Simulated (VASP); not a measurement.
## Rh: single point with LDA

Crystal: Rh.

```
CELL_PARAMETERS angstrom
2.61573 0.00000 0.00000
-1.30787 2.26529 0.00000
0.00000 0.00000 4.21170
ATOMIC_POSITIONS crystal
Rh 0.66667 0.33333 0.75000
Rh 0.33333 0.66667 0.25000
```

This isn't the form of Rh at room conditions, which is fcc.

- Program: VASP 6.6.1
- Task: single point
- Functional: LDA
- Potentials or basis: VASP PAW LDA potentials, release 64 (Rh_pv)
- Cutoff: 520 eV
- k mesh: 21 × 21 × 12
- Occupations: gaussian, width 0.15 eV
- Spin: collinear spin, ferromagnetic start
- Starting moments: [0.25, 0.25] μB
- Fixed moment: 0.5 μB
- Dipole correction: no
- Further INCAR settings: ALGO = Fast; EDIFF = 1e-06; NBANDS = 26

* Pressure: 24.4 GPa
* Net moment: 0.50 μB per cell
* Site moments: Rh +0.24 μB
* Valence electrons inside the program's atomic spheres: Rh 13.99

Stress tensor (GPa, compression positive):
```
23.94  0.00  0.00
 0.00 23.94  0.00
 0.00  0.00 25.22
```

Wall time 4.8 min on 1 thread of Intel Xeon 8259CL, on a shared host, peak memory 0.36 GiB.

Caveat: the cell stands under pressure; the total moment is fixed, so each spin has its own Fermi level and the state may be an excited one.
